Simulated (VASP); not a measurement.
Wanted: the native input for a VASP 6.6.1 run.

```
Task                   : single point
Functional             : PBE
Potentials or basis    : VASP PAW PBE potentials, release 64 (Zn, O, Be)
Cutoff                 : 520 eV
k mesh                 : 1 × 1 × 1
Occupations            : fermi-dirac, width 0.01 eV
Spin                   : no spin polarisation
Dipole correction      : no
Further INCAR settings : LREAL = Auto; ALGO = Normal; EDIFF = 1e-06; NBANDS = 157
```

The structure of BeZn15O15 (a cell with a defect) (vacancy hop of O beside Be) lies in POSCAR:

```
BeZn15O15
1.0
    6.5598299800      0.0000000000      0.0000000000
   -3.2799149900      5.6809794100      0.0000000000
    0.0000000000      0.0000000000     10.5880969600
Zn O Be
15 15 1
Direct
    0.3185979898      0.1548810401      0.2553771476
    0.1629891540      0.3261023965      0.0026606292
    0.3303810507      0.1617397166      0.7398596773
    0.1747050477      0.3393680668      0.5022569230
    0.3333267269      0.6654991555      0.2475324895
    0.1555173162      0.8262147530     -0.0039470738
    0.3306720832      0.6652567678      0.7557769853
    0.1762866622      0.8387956822      0.4973606702
    0.8259368778      0.1707457341      0.2574444690
    0.6530546272      0.3262097723      0.0023185470
    0.8334431064      0.1568812234      0.7565317951
    0.8279265783      0.6581974216      0.2538140716
    0.6666142821      0.8269468451      0.0042638446
    0.8142572099      0.6435846244      0.7388988814
    0.6747125797      0.8434580825      0.5019756638
    0.1597832525      0.3267938266      0.1925199597
    0.3253794494      0.1595842784      0.9281610319
    0.1546565921      0.3315238208      0.6899897146
    0.3433959107      0.6702295019      0.4372054787
    0.1594860719      0.8271725104      0.1857264821
    0.3313474775      0.6621071348      0.9438928485
    0.1584913836      0.8216312124      0.6850322610
    0.8176587602      0.1992385324      0.4486958344
    0.6475226141      0.3242968980      0.1905317837
    0.8257767896      0.1641378947      0.9418944724
    0.6176966600      0.3401945088      0.6331549499
    0.8272054478      0.6395150797      0.4434710995
    0.6727946171      0.8374638696      0.1941891926
    0.8217624281      0.6530275384      0.9285414591
    0.6654082771      0.8377571289      0.6889857571
    0.7336515005      0.3775012802      0.5014332623
```

The input as run:

INCAR

```
SYSTEM = BeZn15O15
PREC     = Accurate       ! precision mode
ENCUT    = 520            ! plane-wave cutoff, eV
EDIFF    = 1E-6           ! SCF threshold, eV
ISMEAR   = -1             ! smearing method
SIGMA    = 0.01           ! smearing width, eV
LREAL    = Auto         
LASPH    = .TRUE.         ! aspherical terms in the spheres
NELM     = 120            ! most SCF steps
ALGO     = Normal         ! electronic algorithm
ISIF     = 2              ! what is computed and relaxed
LWAVE    = .FALSE.        ! write WAVECAR
LCHARG   = .TRUE.         ! write CHGCAR
GGA      = PE             ! functional
LELF     = .TRUE.         ! ELF
LVHAR    = .TRUE.       
NBANDS   = 157            ! bands
GGA_COMPAT= .FALSE.
```

KPOINTS

```
regular mesh
0
G
  1 1 1
  0 0 0
```

Potentials or basis: VASP PAW PBE potentials, release 64 (Zn, O, Be).

Command:

```sh
$ cat potpaw_PBE.64/Zn/POTCAR potpaw_PBE.64/O/POTCAR potpaw_PBE.64/Be/POTCAR > POTCAR
$ mpirun -np 1 vasp_gam > vasp.out
```

It gave:

* Pressure: -0.9 GPa
* Largest force: 0.601 eV/Å
* Band gap on the k mesh: 1.88 eV

Caveat: the k points lie up to 1.11 Å⁻¹ apart.

Run time: 110 s on 1 thread of Intel(R) Xeon(R) 6975P-C (Granite Rapids), on a shared host, peak memory 0.46 GiB.
